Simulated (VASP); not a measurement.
# Sn (I4_1/amd) in VASP: electric field gradients with LDA

Aim: the electric field gradients of Sn with LDA.

Program: VASP 6.6.1. These are calculated values, not measurements. Logs are shortened: lines on timing, memory, paths and dates and some standing lists are left out, and cuts for length are marked.

## Step 1: The cell of the first run

The structure is tetragonal, space group I4_1/amd (No. 141). Conventional cell: a = 5.715 Å, b = 5.715 Å, c = 3.181 Å, α = 90.00°, β = 90.00°, γ = 90.00°. Within 3.9 Å of Sn (site symmetry -4m2) lie 10 Sn at 2.97 to 3.72 Å.

## Step 2: Electric field gradients, LDA (equal xx and yy strain of -2 %)

INCAR

```
  PREC = Accurate
  ENCUT = 520
  EDIFF = 1E-8
  ISMEAR = -1
  SIGMA = 0.05
  LREAL = F
  LASPH = T
  NELM = 80
  ALGO = Normal
  ISIF = 2
  LWAVE = F
  LCHARG = F
  LEFG = T
  ISYM = 0
  NBANDS = 21
  KPAR = 4
```

KPOINTS

```
Automatic mesh
0
Gamma
  15 15 10
```

POSCAR

```
Sn
1.0
   -2.8575330000      2.8575330000      1.5906500000
    2.8575330000     -2.8575330000      1.5906500000
    2.8575330000      2.8575330000     -1.5906500000
Sn
2
Direct
    0.0000000000      0.0000000000      0.0000000000
    0.7500000000      0.2500000000      0.5000000000
```

Potentials or basis: VASP PAW LDA potentials, release 64 (Sn_d).

Command:

```sh
> cat potpaw_LDA.64/Sn_d/POTCAR > POTCAR
> mpirun -np 4 vasp_std > vasp.out
```

OUTCAR:

```text
PREC = Accurate
   ENCUT = 520
   EDIFF = 1E-8
   ISMEAR = -1
   LREAL = F
   LASPH = T
   NELM = 80
   ISIF = 2
   ISYM = 0

 ion  position               nearest neighbor table
   1  0.000  0.000  0.000-   2 2.97   2 2.97   2 2.97   2 2.97   2 3.72   2 3.72   2 3.72   2 3.72

   2  0.750  0.250  0.500-   1 2.97   1 2.97   1 2.97   1 2.97   1 3.72   1 3.72   1 3.72   1 3.72

IMPORTANT INFORMATION: All symmetrisations will be switched off!
NOSYMM: (Re-)initialisation of all symmetry stuff for point group C_1.

----------------------------------------------------------------------------------------

                                     Primitive cell

  volume of cell :      51.9538

  direct lattice vectors                    reciprocal lattice vectors
    -2.857533000  2.857533000  1.590650000     0.000000000  0.174976107  0.314336906
     2.857533000 -2.857533000  1.590650000     0.174976107  0.000000000  0.314336906
     2.857533000  2.857533000 -1.590650000     0.174976107  0.174976107  0.000000000

  length of vectors
     4.342943370  4.342943370  4.342943370     0.359755929  0.359755929  0.247453584

  position of ions in fractional coordinates (direct lattice)
     0.000000000  0.000000000  0.000000000
     0.750000000  0.250000000  0.500000000

  ion indices of the primitive-cell ions
   primitive index   ion index
                 1           1
                 2           2

----------------------------------------------------------------------------------------

 KPOINTS: Automatic mesh

Automatic generation of k-mesh.
 Grid dimensions read from file:
 generate k-points for:   15   15   10

 Generating k-lattice:

  Cartesian coordinates                     Fractional coordinates (reciprocal lattice)
     0.000000000  0.011665074  0.020955794     0.066666667  0.000000000  0.000000000
     0.011665074  0.000000000  0.020955794     0.000000000  0.066666667  0.000000000
     0.017497611  0.017497611  0.000000000     0.000000000  0.000000000  0.100000000

  Length of vectors
     0.023983729  0.023983729  0.024745358

  Shift w.r.t. Gamma in fractional coordinates (k-lattice)
     0.000000000  0.000000000  0.000000000

 -----------------------------------------------------------------------------
|                                                                             |
|           W    W    AA    RRRRR   N    N  II  N    N   GGGG   !!!           |
|           W    W   A  A   R    R  NN   N  II  NN   N  G    G  !!!           |
|           W    W  A    A  R    R  N N  N  II  N N  N  G       !!!           |
|           W WW W  AAAAAA  RRRRR   N  N N  II  N  N N  G  GGG   !            |
|           WW  WW  A    A  R   R   N   NN  II  N   NN  G    G                |
|           W    W  A    A  R    R  N    N  II  N    N   GGGG   !!!           |
|                                                                             |
|     Your reciprocal lattice and k-lattice belong to different lattice       |
|     classes:                                                                |
|                                                                             |
|        The reciprocal lattice is body-centered tetragonal,                  |
|        whereas your k-lattice is base-centered monoclinic.                  |
|                                                                             |
|     Results are often still useful ...                                      |
|                                                                             |
 -----------------------------------------------------------------------------

 WARNING: IBZKPT: internal override: KBLOWUP is changed to .FALSE.
      ... skipping the blow-up phase ...

 Subroutine IBZKPT returns following result:
 ===========================================

 Found   1126 irreducible k-points:

 Following reciprocal coordinates:
            Coordinates               Weight
  0.000000  0.000000  0.000000      1.000000
  0.066667  0.000000  0.000000      2.000000
  0.133333  0.000000 -0.000000      2.000000
  0.200000 -0.000000  0.000000      2.000000
  0.266667  0.000000 -0.000000      2.000000
  0.333333  0.000000 -0.000000      2.000000
[... 16 lines left out ...]
 -0.066667  0.066667  0.000000      2.000000
  0.000000  0.133333 -0.000000      2.000000
 [... further k-points ...]
   k-points           NKPTS =   1126   k-points in BZ     NKDIM =   1126   number of bands    NBANDS=     21
   number of dos      NEDOS =    301   number of ions     NIONS =      2
   total plane-waves  NPLWV =  32768
   dimension x,y,z NGX =    32 NGY =   32 NGZ =   32
   dimension x,y,z NGXF=    64 NGYF=   64 NGZF=   64
   ions per type =               2
   NGX,Y,Z   is equivalent  to a cutoff of  12.25, 12.25, 12.25 a.u.
   NGXF,Y,Z  is equivalent  to a cutoff of  24.50, 24.50, 24.50 a.u.
 SYSTEM =  unknown system
   PREC   = accura    normal or accurate (medium, high low for compatibility)
   ISTART =      0    job   : 0-new  1-cont  2-samecut
   ICHARG =      2    charge: 1-file 2-atom 10-const
   ISPIN  =      1    spin polarized calculation?
   LNONCOLLINEAR =      F non collinear calculations
   LSORBIT =      F    spin-orbit coupling
   LASPH  =      T    aspherical Exc in radial PAW
   ENCUT  =  520.0 eV  38.22 Ry    6.18 a.u.   8.07  8.07  8.07*2*pi/ulx,y,z
   NELM   =     80;   NELMIN=  2; NELMDL= -5     # of ELM steps
   EDIFF  = 0.1E-07   stopping-criterion for ELM
   LREAL  =      F    real-space projection
   EDIFFG = 0.1E-06   stopping-criterion for IOM
   NSW    =      0    number of steps for IOM
   IBRION =     -1    ionic relax: 0-MD 1-quasi-New 2-CG
   NFREE  =      0    steps in history (QN), initial steepest desc. (CG)
   ISIF   =      2    stress and relaxation
   ISYM   =      0    0-nonsym 1-usesym 2-fastsym
   POTIM  = 0.5000    time-step for ionic-motion
   TEBEG  =    0.0;   TEEND  =   0.0 temperature during run
   PSTRESS=    0.0 pullay stress
   NELECT =      28.0000    total number of electrons
   NUPDOWN=      -1.0000    fix difference up-down
   EMIN   =  10.00;   EMAX   =-10.00  energy-range for DOS
   EFERMI =   0.00;   METHOD = LEGACY
   ISMEAR =    -1;   SIGMA  =   0.05  broadening in eV -4-tet -1-fermi 0-gaus
   EFERMI_NEDOS =   21; number of points for ismear=-14 and -15
   IALGO  =     38    algorithm
   IMIX   =      4    mixing-type and parameters
     AMIX     =   0.40;   BMIX     =  1.00
     AMIX_MAG =   1.60;   BMIX_MAG =  1.00
  volume/ion in A,a.u.               =      25.98       175.30
  Fermi-wavevector in a.u.,A,eV,Ry     =   1.332258  2.517603 24.149150  1.774912
  Thomas-Fermi vector in A             =   2.461207
   LORBIT       =      0    0 simple, 1 ext, 2 COOP (PROOUT), +10 PAW based schemes
   GGA     = CA    functional components
   LHFCALC =     F    Hartree Fock is set to
   AEXX    =    0.0000 exact exchange contribution
   IVDW    =     0    specifies the selected vdW correction
   LEPSILON=     F    determine dielectric tensor
   LRPA    =     F    only Hartree local field effects (RPA)
 non-spin polarized calculation
  energy-cutoff  :      520.00
  volume of cell :       51.95
 maximum number of plane-waves:      1420
   NGX = 17   NGY = 17   NGZ = 17

 number of electron      28.0000019 magnetization

 Free energy of the ion-electron system (eV)
  ---------------------------------------------------
  ext. energy  EPLUGINS =         0.00000000
  ---------------------------------------------------
  free energy    TOTEN  =        -8.97198416 eV

  energy without entropy =       -8.96368871  energy(sigma->0) =       -8.96783643

 E-fermi :   8.2554     XC(G=0): -10.7540

 val. band max:        8.2528839835   @ k =   0.0667   0.2667  -0.0000
 cond. band min:       8.2602724201   @ k =  -0.3333  -0.0667   0.2000
 fundamental gap:      0.0073884366
 Fermi energy:         8.2553794970

 k-point     1 :       0.0000    0.0000    0.0000
  band No.  band energies     occupation
      1     -13.3832      2.00000
      2     -13.2542      2.00000
      3     -13.2360      2.00000
      4     -13.1925      2.00000
      5     -13.0453      2.00000
      6     -13.0446      2.00000
[... 13 lines left out ...]
     20      18.6519      0.00000
     21      19.1257      0.00000
[... 529 lines left out ...]
 k-point    24 :       0.0000    0.1333   -0.0000
  band No.  band energies     occupation
      1     -13.3703      2.00000
      2     -13.2221      2.00000
      3     -13.2211      2.00000
      4     -13.1566      2.00000
      5     -13.0681      2.00000
      6     -13.0577      2.00000
[... 13 lines left out ...]
     20      16.8756      0.00000
     21      17.1136      0.00000

 [... further k-points ...]

------------------------ aborting loop because EDIFF is reached ----------------------------------------

  FORCE on cell =-STRESS in cart. coord.  units (eV):
  Direction    XX          YY          ZZ          XY          YZ          ZX
  --------------------------------------------------------------------------------------
  -------------------------------------------------------------------------------------
  Total        0.3860497      0.3860498     -0.2387939     -0.0218924      0.0026068      0.0026066
  in kB       11.9051991     11.9052010     -7.3640483     -0.6751292      0.0803912      0.0803822
  external PRESSURE =       5.4821172 kB  Pullay stress =       0.0000000 kB

 VOLUME and BASIS-vectors are now :
 -----------------------------------------------------------------------------
  energy-cutoff  :      520.00
  volume of cell :       51.95
      direct lattice vectors                 reciprocal lattice vectors
    -2.857533000  2.857533000  1.590650000     0.000000000  0.174976107  0.314336906
     2.857533000 -2.857533000  1.590650000     0.174976107  0.000000000  0.314336906
     2.857533000  2.857533000 -1.590650000     0.174976107  0.174976107  0.000000000

 POSITION                                       TOTAL-FORCE (eV/Angst)
 -----------------------------------------------------------------------------------
      0.00000      0.00000      0.00000         0.002327     -0.002327     -0.000000
      0.00000      2.85753      0.79532        -0.002327      0.002327      0.000000
 -----------------------------------------------------------------------------------
    total drift:                                0.000000     -0.000000     -0.000000

  FREE ENERGIE OF THE ION-ELECTRON SYSTEM (eV)
  ---------------------------------------------------
  free  energy   TOTEN  =        -8.9719841576 eV

  energy  without entropy=       -8.9636887113  energy(sigma->0) =       -8.96783643

 Electric field gradients (V/A^2)
---------------------------------------------------------------------
 ion       V_xx      V_yy      V_zz      V_xy      V_xz      V_yz
---------------------------------------------------------------------
   1     -26.840   -26.840    53.680     1.632     0.232     0.232
   2     -26.840   -26.840    53.679     1.632     0.232     0.232
---------------------------------------------------------------------

 Electric field gradients after diagonalization (V/A^2)
 (convention: |V_zz| > |V_xx| > |V_yy|)
----------------------------------------------------------------------
 ion       V_xx      V_yy      V_zz     asymmetry (V_yy - V_xx)/ V_zz
----------------------------------------------------------------------
   1     -28.472   -25.209    53.681       0.061
   2     -28.472   -25.209    53.680       0.061
----------------------------------------------------------------------

           NMR quadrupolar parameters

 Cq : quadrupolar parameter    Cq=e*Q*V_zz/h
 eta: asymmetry parameters     (V_yy - V_xx)/ V_zz
 Q  : nuclear electric quadrupole moment in mb (millibarn)
----------------------------------------------------------------------
 ion       Cq(MHz)       eta       Q (mb)
----------------------------------------------------------------------
   1       0.130       0.061       1.000
   2       0.130       0.061       1.000
----------------------------------------------------------------------
```

Run time: 5.1 min. Hardware: 4 MPI ranks of Oxide Virtual Turin-like, shared host; peak memory 0.9 GiB.

What came out:

| Property | Result |
| --- | --- |
| Free energy | -8.9720 eV |
| Pressure | 0.5 GPa |
| Largest force | 0.003 eV/Å |
| Band gap on the k mesh | zero (bands 14 and 15 overlap by 4.66 eV) |
| Largest electric field gradient by atom | Sn +53.7 V/Å² |

Forces on the atoms (eV/Å):
```
Sn   0.002 -0.002  0.000
Sn  -0.002  0.002  0.000
```

Levels at points of the mesh, in eV from the Fermi level:
```tsv
k point	band 10	band 11	band 12	band 13	band 14	band 15	band 16	band 17	band 18	band 19
(0.00, 0.00, 0.00)	-21.05	-11.49	-3.38	-2.01	-2.01	3.09	6.56	6.56	6.73	6.81
(0.00, 0.00, 0.50)	-21.20	-9.12	-9.12	0.70	0.70	1.82	1.82	5.81	5.81	9.49
```

Electric field gradients, principal values (V/Å²):
```csv
atom,least,middle,greatest (by size)
1 Sn,-25.209,-28.472,53.681
2 Sn,-25.209,-28.472,53.680
```

Caveat: the cell differs from its parent crystal (equal xx and yy strain of -2 %); without QUAD_EFG the Cq values of the log hold for a quadrupole moment of 1 mb, not for the nuclei; spin-orbit coupling is left out, which moves the levels of the heavy elements.
